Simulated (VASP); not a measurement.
# CdTe (zincblende type) (F-43m) in VASP: single point with PBE

Aim: the single point of CdTe (zincblende type) with PBE.

All numbers are computed with VASP 6.6.1; they aren't measurements. Logs are shortened: lines on timing, memory, paths and dates and some standing lists are left out, and cuts for length are marked.

## Step 1: The cell of the first run

Symmetry: F-43m, No. 216, cubic system. The conventional cell has a = 6.616 Å, b = 6.616 Å, c = 6.616 Å, α = 90.00°, β = 90.00°, γ = 90.00°. Within 3.8 Å of Cd (site symmetry -43m) lie 4 Te at 2.86 Å. Te (site symmetry -43m) has 4 Cd at 2.86 Å within 3.8 Å.

## Step 2: Single point, PBE

Contents of INCAR:

```
  PREC = Accurate
  ENCUT = 500
  EDIFF = 1E-6
  ISMEAR = -1
  SIGMA = 0.02
  LREAL = False
  LASPH = True
  NELM = 120
  ALGO = Normal
  ISIF = 2
  LWAVE = False
  LCHARG = True
  GGA = PE
  LELF = True
  LVHAR = True
  NBANDS = 26
  GGA_COMPAT = False
```

Contents of KPOINTS:

```
Automatic mesh
0
Gamma
  6 4 6
  0.5 0.5 0.5
```

Contents of POSCAR:

```
CdTe
1.0
   -3.3078829555      3.3078829555      0.0000000000
    0.0000000000      0.0000000000      6.6157659109
    3.3078829555      3.3078829555      0.0000000000
Cd Te
2 2
Direct
    0.0000000000      0.0000000000      0.0000000000
    0.5000000000      0.5000000000      0.5000000000
    0.0000000000      0.2500000000      0.5000000000
    0.5000000000      0.7500000000      0.0000000000
```

Potentials or basis: VASP PAW PBE potentials, release 64 (Cd, Te).

Launch:

```sh
cat potpaw_PBE.64/Cd/POTCAR potpaw_PBE.64/Te/POTCAR > POTCAR
mpirun -np 1 vasp_std > vasp.out
```

OUTCAR:

```text
PREC = Accurate
   ENCUT = 500
   EDIFF = 1E-6
   ISMEAR = -1
   LREAL = False
   LASPH = True
   NELM = 120
   ISIF = 2
   GGA = PE

 ion  position               nearest neighbor table
   1  0.000  0.000  0.000-   3 2.86   4 2.86   3 2.86   4 2.86
   2  0.500  0.500  0.500-   3 2.86   4 2.86   4 2.86   3 2.86
   3  0.000  0.250  0.500-   1 2.86   2 2.86   1 2.86   2 2.86
   4  0.500  0.750  0.000-   1 2.86   2 2.86   2 2.86   1 2.86

  LATTYP: Found a simple tetragonal cell.
 ALAT       =     4.6780529384
 C/A-ratio  =     1.4142135624

  Lattice vectors:

 A1 = (   3.3078829555,  -3.3078829555,   0.0000000000)
 A2 = (   3.3078829555,   3.3078829555,   0.0000000000)
 A3 = (   0.0000000000,   0.0000000000,   6.6157659109)

Analysis of symmetry for initial positions (statically):
=====================================================================
 Subroutine PRICEL returns following result:

  LATTYP: Found a face centered cubic cell.
 ALAT       =     6.6157659110

  Lattice vectors:

 A1 = (   3.3078829555,   0.0000000000,   3.3078829555)
 A2 = (   3.3078829555,   3.3078829555,   0.0000000000)
 A3 = (   0.0000000000,   3.3078829555,   3.3078829555)

   2 primitive cells build up your supercell.

 Routine SETGRP: Setting up the symmetry group for a
 simple tetragonal supercell.

 Subroutine GETGRP returns: Found  8 space group operations
 (whereof  8 operations were pure point group operations)
 out of a pool of 16 trial point group operations.

The static configuration has the point symmetry D_2d.

Analysis of symmetry for dynamics (positions and initial velocities):
=====================================================================
 Subroutine PRICEL returns following result:

  LATTYP: Found a face centered cubic cell.
 ALAT       =     6.6157659110

  Lattice vectors:

 A1 = (   3.3078829555,   0.0000000000,   3.3078829555)
 A2 = (   3.3078829555,   3.3078829555,   0.0000000000)
 A3 = (   0.0000000000,   3.3078829555,   3.3078829555)

   2 primitive cells build up your supercell.

 Routine SETGRP: Setting up the symmetry group for a
 simple tetragonal supercell.

 Subroutine GETGRP returns: Found  8 space group operations
 (whereof  8 operations were pure point group operations)
 out of a pool of 16 trial point group operations.

The dynamic configuration has the point symmetry D_2d.

 Subroutine INISYM returns: Found  8 space group operations
 (whereof  8 operations are pure point group operations),
 and found     2 'primitive' translations

----------------------------------------------------------------------------------------

                                     Primitive cell

  volume of cell :      72.3903

  direct lattice vectors                    reciprocal lattice vectors
     3.307882956  0.000000000  3.307882955     0.151154079 -0.151154079  0.151154079
     3.307882956  3.307882956  0.000000000     0.151154079  0.151154079 -0.151154079
     0.000000000  3.307882956  3.307882955    -0.151154079  0.151154079  0.151154079

  length of vectors
     4.678052938  4.678052938  4.678052938     0.261806544  0.261806544  0.261806544

  position of ions in fractional coordinates (direct lattice)
     0.000000000  0.000000000  0.000000000
     0.250000000  0.250000000  0.250000000

  ion indices of the primitive-cell ions
   primitive index   ion index
                 1           1
                 2           3

----------------------------------------------------------------------------------------

 KPOINTS: Automatic mesh

Automatic generation of k-mesh.
 Grid dimensions read from file:
 generate k-points for:    6    4    6

 Generating k-lattice:

  Cartesian coordinates                     Fractional coordinates (reciprocal lattice)
    -0.025192346  0.025192346  0.000000000     0.166666667  0.000000000  0.000000000
     0.000000000  0.000000000  0.037788520     0.000000000  0.250000000  0.000000000
     0.025192346  0.025192346  0.000000000     0.000000000  0.000000000  0.166666667

  Length of vectors
     0.035627358  0.037788520  0.035627358

  Shift w.r.t. Gamma in fractional coordinates (k-lattice)
     0.500000000  0.500000000  0.500000000

 Subroutine IBZKPT returns following result:
 ===========================================

 Found     12 irreducible k-points:

 Following reciprocal coordinates:
            Coordinates               Weight
  0.083333  0.125000  0.083333      8.000000
  0.250000  0.125000  0.083333     16.000000
  0.416667  0.125000  0.083333     16.000000
  0.083333  0.375000  0.083333      8.000000
  0.250000  0.375000  0.083333     16.000000
  0.416667  0.375000  0.083333     16.000000
  0.250000  0.125000  0.250000      8.000000
  0.416667  0.125000  0.250000     16.000000
  0.250000  0.375000  0.250000      8.000000
  0.416667  0.375000  0.250000     16.000000
  0.416667  0.125000  0.416667      8.000000
  0.416667  0.375000  0.416667      8.000000
   k-points           NKPTS =     12   k-points in BZ     NKDIM =     12   number of bands    NBANDS=     26
   number of dos      NEDOS =    301   number of ions     NIONS =      4
   total plane-waves  NPLWV =  62208
   dimension x,y,z NGX =    36 NGY =   48 NGZ =   36
   dimension x,y,z NGXF=    72 NGYF=   96 NGZF=   72
   ions per type =               2   2
   NGX,Y,Z   is equivalent  to a cutoff of  12.79, 12.06, 12.79 a.u.
   NGXF,Y,Z  is equivalent  to a cutoff of  25.59, 24.12, 25.59 a.u.
 SYSTEM =  unknown system
   PREC   = accura    normal or accurate (medium, high low for compatibility)
   ISTART =      0    job   : 0-new  1-cont  2-samecut
   ICHARG =      2    charge: 1-file 2-atom 10-const
   ISPIN  =      1    spin polarized calculation?
   LNONCOLLINEAR =      F non collinear calculations
   LSORBIT =      F    spin-orbit coupling
   LASPH  =      T    aspherical Exc in radial PAW
   ENCUT  =  500.0 eV  36.75 Ry    6.06 a.u.   8.53 12.06  8.53*2*pi/ulx,y,z
   NELM   =    120;   NELMIN=  2; NELMDL= -5     # of ELM steps
   EDIFF  = 0.1E-05   stopping-criterion for ELM
   LREAL  =      F    real-space projection
   EDIFFG = 0.1E-04   stopping-criterion for IOM
   NSW    =      0    number of steps for IOM
   IBRION =     -1    ionic relax: 0-MD 1-quasi-New 2-CG
   NFREE  =      0    steps in history (QN), initial steepest desc. (CG)
   ISIF   =      2    stress and relaxation
   ISYM   =      2    0-nonsym 1-usesym 2-fastsym
   POTIM  = 0.5000    time-step for ionic-motion
   TEBEG  =    0.0;   TEEND  =   0.0 temperature during run
   PSTRESS=    0.0 pullay stress
   NELECT =      36.0000    total number of electrons
   NUPDOWN=      -1.0000    fix difference up-down
   EMIN   =  10.00;   EMAX   =-10.00  energy-range for DOS
   EFERMI =   0.00;   METHOD = LEGACY
   ISMEAR =    -1;   SIGMA  =   0.02  broadening in eV -4-tet -1-fermi 0-gaus
   EFERMI_NEDOS =   21; number of points for ismear=-14 and -15
   IALGO  =     38    algorithm
   IMIX   =      4    mixing-type and parameters
     AMIX     =   0.40;   BMIX     =  1.00
     AMIX_MAG =   1.60;   BMIX_MAG =  1.00
  volume/ion in A,a.u.               =      36.20       244.26
  Fermi-wavevector in a.u.,A,eV,Ry     =   1.029451  1.945380 14.419028  1.059769
  Thomas-Fermi vector in A             =   2.163499
   LORBIT       =      0    0 simple, 1 ext, 2 COOP (PROOUT), +10 PAW based schemes
   GGA     = PE    functional components
   LHFCALC =     F    Hartree Fock is set to
   AEXX    =    0.0000 exact exchange contribution
   IVDW    =     0    specifies the selected vdW correction
   LEPSILON=     F    determine dielectric tensor
   LRPA    =     F    only Hartree local field effects (RPA)
 non-spin polarized calculation
  energy-cutoff  :      500.00
  volume of cell :      144.78
 maximum number of plane-waves:      3687
 NGX is ok and might be reduce to    36

 number of electron      35.9999997 magnetization

 Free energy of the ion-electron system (eV)
  ---------------------------------------------------
  ext. energy  EPLUGINS =         0.00000000
  ---------------------------------------------------
  free energy    TOTEN  =        -9.62926873 eV

  energy without entropy =       -9.62926873  energy(sigma->0) =       -9.62926873

 E-fermi :   2.2113     XC(G=0):  -8.3145

 val. band max:        1.7364547856   @ k =   0.0833   0.1250   0.0833
 cond. band min:       3.3232630853   @ k =   0.0833   0.1250   0.0833
 fundamental gap:      1.5868082997
 Fermi energy:         2.2113045693

 k-point     1 :       0.0833    0.1250    0.0833
  band No.  band energies     occupation
      1      -8.9879      2.00000
      2      -8.6053      2.00000
      3      -6.2782      2.00000
      4      -6.2734      2.00000
      5      -6.2488      2.00000
      6      -6.1683      2.00000
[... 18 lines left out ...]
     25       9.0699      0.00000
     26       9.8724      0.00000

 k-point     2 :       0.2500    0.1250    0.0833
  band No.  band energies     occupation
      1      -8.8855      2.00000
      2      -8.6087      2.00000
      3      -6.2582      2.00000
      4      -6.2518      2.00000
      5      -6.1921      2.00000
      6      -6.1776      2.00000
[... 18 lines left out ...]
     25       7.9738      0.00000
     26       9.1413      0.00000

 k-point     3 :       0.4167    0.1250    0.0833
  band No.  band energies     occupation
      1      -8.7466      2.00000
      2      -8.6468      2.00000
      3      -6.2329      2.00000
      4      -6.2240      2.00000
      5      -6.2097      2.00000
      6      -6.2015      2.00000
[... 18 lines left out ...]
     25       7.7653      0.00000
     26       8.6839      0.00000

 k-point     4 :       0.0833    0.3750    0.0833
  band No.  band energies     occupation
      1      -8.8726      2.00000
      2      -8.7131      2.00000
      3      -6.2525      2.00000
      4      -6.2443      2.00000
      5      -6.2043      2.00000
      6      -6.1989      2.00000
[... 18 lines left out ...]
     25       7.8659      0.00000
     26       8.8558      0.00000

 k-point     5 :       0.2500    0.3750    0.0833
  band No.  band energies     occupation
      1      -8.8014      2.00000
      2      -8.6864      2.00000
      3      -6.2471      2.00000
      4      -6.2393      2.00000
      5      -6.2179      2.00000
      6      -6.2079      2.00000
[... 18 lines left out ...]
     25       7.4502      0.00000
     26       8.2779      0.00000

 k-point     6 :       0.4167    0.3750    0.0833
  band No.  band energies     occupation
      1      -8.7156      2.00000
      2      -8.6743      2.00000
      3      -6.2345      2.00000
      4      -6.2303      2.00000
      5      -6.2247      2.00000
      6      -6.2207      2.00000
[... 18 lines left out ...]
     25       8.4135      0.00000
     26       8.7926      0.00000

 k-point     7 :       0.2500    0.1250    0.2500
  band No.  band energies     occupation
      1      -8.7987      2.00000
      2      -8.5992      2.00000
      3      -6.2268      2.00000
      4      -6.2219      2.00000
      5      -6.1895      2.00000
      6      -6.1790      2.00000
[... 18 lines left out ...]
     25       8.1221      0.00000
     26       8.4701      0.00000

 k-point     8 :       0.4167    0.1250    0.2500
  band No.  band energies     occupation
      1      -8.6862      2.00000
      2      -8.6147      2.00000
      3      -6.2020      2.00000
      4      -6.1927      2.00000
      5      -6.1919      2.00000
      6      -6.1799      2.00000
[... 18 lines left out ...]
     25       8.7278      0.00000
     26       9.2823      0.00000

 k-point     9 :       0.2500    0.3750    0.2500
  band No.  band energies     occupation
      1      -8.7381      2.00000
      2      -8.6554      2.00000
      3      -6.2299      2.00000
      4      -6.2213      2.00000
      5      -6.2096      2.00000
      6      -6.2036      2.00000
[... 18 lines left out ...]
     25       7.7753      0.00000
     26       8.4889      0.00000

 k-point    10 :       0.4167    0.3750    0.2500
  band No.  band energies     occupation
      1      -8.6646      2.00000
      2      -8.6350      2.00000
      3      -6.2132      2.00000
      4      -6.2081      2.00000
      5      -6.2035      2.00000
      6      -6.1968      2.00000
[... 18 lines left out ...]
     25       8.4783      0.00000
     26       8.5005      0.00000

 k-point    11 :       0.4167    0.1250    0.4167
  band No.  band energies     occupation
      1      -8.6172      2.00000
      2      -8.5917      2.00000
      3      -6.1732      2.00000
      4      -6.1684      2.00000
      5      -6.1658      2.00000
      6      -6.1583      2.00000
[... 18 lines left out ...]
     25       9.8223      0.00000
     26      10.0579      0.00000

 k-point    12 :       0.4167    0.3750    0.4167
  band No.  band energies     occupation
      1      -8.6103      2.00000
      2      -8.5997      2.00000
      3      -6.1901      2.00000
      4      -6.1882      2.00000
      5      -6.1814      2.00000
      6      -6.1759      2.00000
[... 18 lines left out ...]
     25       8.6747      0.00000
     26       9.2405      0.00000

------------------------ aborting loop because EDIFF is reached ----------------------------------------

  FORCE on cell =-STRESS in cart. coord.  units (eV):
  Direction    XX          YY          ZZ          XY          YZ          ZX
  --------------------------------------------------------------------------------------
  -------------------------------------------------------------------------------------
  Total        0.1155584      0.1155584      0.1404677      0.0000000      0.0000000      0.0000000
  in kB        1.2787972      1.2787972      1.5544496      0.0000000      0.0000000      0.0000000
  external PRESSURE =       1.3706813 kB  Pullay stress =       0.0000000 kB

 VOLUME and BASIS-vectors are now :
 -----------------------------------------------------------------------------
  energy-cutoff  :      500.00
  volume of cell :      144.78
      direct lattice vectors                 reciprocal lattice vectors
    -3.307882956  3.307882956  0.000000000    -0.151154079  0.151154079  0.000000000
     0.000000000  0.000000000  6.615765911     0.000000000  0.000000000  0.151154079
     3.307882956  3.307882956  0.000000000     0.151154079  0.151154079  0.000000000

 POSITION                                       TOTAL-FORCE (eV/Angst)
 -----------------------------------------------------------------------------------
      0.00000      0.00000      0.00000        -0.000000      0.000000      0.000000
      0.00000      3.30788      3.30788         0.000000      0.000000      0.000000
      1.65394      1.65394      1.65394         0.000000     -0.000000     -0.000000
     -1.65394      1.65394      4.96182         0.000000     -0.000000     -0.000000
 -----------------------------------------------------------------------------------
    total drift:                                0.000000      0.000000     -0.000000

  FREE ENERGIE OF THE ION-ELECTRON SYSTEM (eV)
  ---------------------------------------------------
  free  energy   TOTEN  =        -9.6292687333 eV

  energy  without entropy=       -9.6292687333  energy(sigma->0) =       -9.62926873
```

It took 48 s on 1 thread of Intel Xeon 8481C, shared host; peak memory 0.25 GiB.

What came out:

```
Free energy            : -9.6293 eV
Pressure               : 0.1 GPa
Band gap on the k mesh : 1.59 eV
```

Caveat: spin-orbit coupling is left out, which moves the levels of the heavy elements; a shifted mesh leaves out Γ, where band edges can lie. A k mesh can miss the band edges.
